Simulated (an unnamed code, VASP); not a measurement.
One calculation of Cs2Au, two programs

```
CELL_PARAMETERS angstrom
5.33161 0.00000 0.00000
-2.66580 4.61731 0.00000
0.00000 0.00000 10.65177
ATOMIC_POSITIONS crystal
Cs 0.33333 0.66667 0.27934
Cs 0.66667 0.33333 0.72066
Au 0.00000 0.00000 0.00000
```

Alike in both runs: task relaxation of cell and atoms; functional PBE; k mesh 6 × 6 × 2; occupations gaussian, width 0.1 eV; no spin polarisation.

|  | VASP | unnamed code |
| --- | --- | --- |
| version | VASP 6.6.1 | unnamed code |
| potentials or method | VASP PAW PBE potentials, release 64 (Cs_sv, Au), cutoff 600 eV | scalar-relativistic, plane waves, PAW |
| valence electrons in the cell | 29 | 37 |

The unnamed code gave:

| Quantity | Value |
| --- | --- |
| gap on the k mesh at the Fermi level, each at its own relaxed structure (eV) | none |
| relaxed volume (Å³/atom) | 71.34 |
| relaxed length of the cell vector where the two differ most in proportion (Å) | 8.765 |

Q: Estimate VASP's values.

A: gap on the k mesh at the Fermi level, each at its own relaxed structure (eV): none; relaxed volume (Å³/atom): 72.21; relaxed length of the cell vector where the two differ most in proportion (Å): 8.831.

A gap of «none» marks a metal or a gap that the smearing closes. VASP's potentials hold 29 valence electrons a cell and the unnamed code's 37, so a difference there can come from the potentials and not from the codes.

Spin-orbit coupling is off throughout. Noted on VASP's run: the volume moved by over 15 %.

Time and hardware:

|  | VASP | unnamed code |
| --- | --- | --- |
| wall time | not given | 42 s |
| run on | 1 core | 1 thread |
| processor | Intel Xeon 6975P-C (Granite Rapids) | Intel Xeon Platinum 8375C (Ice Lake) |
| launch command | `mpirun -np 1 vasp_std > vasp.out` | `dft run input.yaml --threads 1 --pin off --max-ram 2048MiB --backend cpu --events-out ev --progress --plain --runs-dir out` |

Each run was timed once on a host shared with other jobs, which can slow it. The unnamed code's time covers its whole relaxation, of 9 steps. The unnamed code was a development build. These times show the scale of the cost.
